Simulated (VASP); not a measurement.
Set up this calculation in VASP 6.6.1, as the native input.

```yaml
Task: single point
Functional: r2SCAN
Potentials_or_basis: VASP PAW PBE potentials, release 64 (K_sv, Ta_pv, O)
Cutoff: 520 eV
k_mesh: 6 × 6 × 6
Occupations: gaussian, width 0.05 eV
Spin: no spin polarisation
Dipole_correction: no
Further_INCAR_settings: ALGO = Normal; EDIFF = 1e-07; NBANDS = 27
```

Crystal: KTaO3.

```
K Ta O
1.0
     3.99980   -0.21052   -0.21052
    -0.21052    3.99980   -0.21052
    -0.21052   -0.21052    3.99980
K Ta O
1 1 3
Direct
  0.50000 0.50000 0.50000
  0.00000 0.00000 0.00000
  0.50000 0.00000 0.00000
  0.00000 0.50000 0.00000
  0.00000 0.00000 0.50000
```

This cell differs from its parent crystal: ratio of the length along [111] to the lengths across it x 0.85, volume and fractional coordinates fixed.

The input as run:

POSCAR

```
KTaO3
1.0
    3.9998015887     -0.2105158731     -0.2105158731
   -0.2105158731      3.9998015887     -0.2105158731
   -0.2105158731     -0.2105158731      3.9998015887
K Ta O
1 1 3
Direct
    0.5000000000      0.5000000000      0.5000000000
    0.0000000000      0.0000000000      0.0000000000
    0.5000000000      0.0000000000      0.0000000000
    0.0000000000      0.5000000000      0.0000000000
    0.0000000000      0.0000000000      0.5000000000
```

INCAR.step1

```
PREC = Accurate
ENCUT = 520
ISMEAR = 0
SIGMA = 0.05
LREAL = False
LASPH = True
NELM = 80
NBANDS = 27
GGA = PE
ALGO = Normal
EDIFF = 1E-4
LWAVE = True
LCHARG = False
```

INCAR.step2

```
PREC = Accurate
ENCUT = 520
EDIFF = 1E-7
ISMEAR = 0
SIGMA = 0.05
LREAL = False
LASPH = True
NELM = 80
ALGO = Normal
ISIF = 2
LWAVE = False
LCHARG = False
METAGGA = R2SCAN
LMIXTAU = True
NBANDS = 27
ISTART = 1
```

KPOINTS

```
Automatic mesh
0
Gamma
  6 6 6
```

Potentials or basis: VASP PAW PBE potentials, release 64 (K_sv, Ta_pv, O).

The run is started by

```sh
$ cat potpaw_PBE.64/K_sv/POTCAR potpaw_PBE.64/Ta_pv/POTCAR potpaw_PBE.64/O/POTCAR > POTCAR
$ cp INCAR.step1 INCAR
$ mpirun -np 1 vasp_std > vasp.out
$ cp INCAR.step2 INCAR
$ mpirun -np 1 vasp_std > vasp.out
```

Results of the run:

- Pressure: 0.9 GPa
- Band gap on the k mesh: 1.85 eV (least direct gap 2.26 eV)

Caveat: the PAW data sets were made with another functional, which shifts forces and pressure a little; spin-orbit coupling is left out, which moves the levels of the heavy elements.

It took 91 s on 1 thread of Intel(R) Xeon(R) 6975P-C (Granite Rapids), on a shared host, peak memory 0.2 GiB.
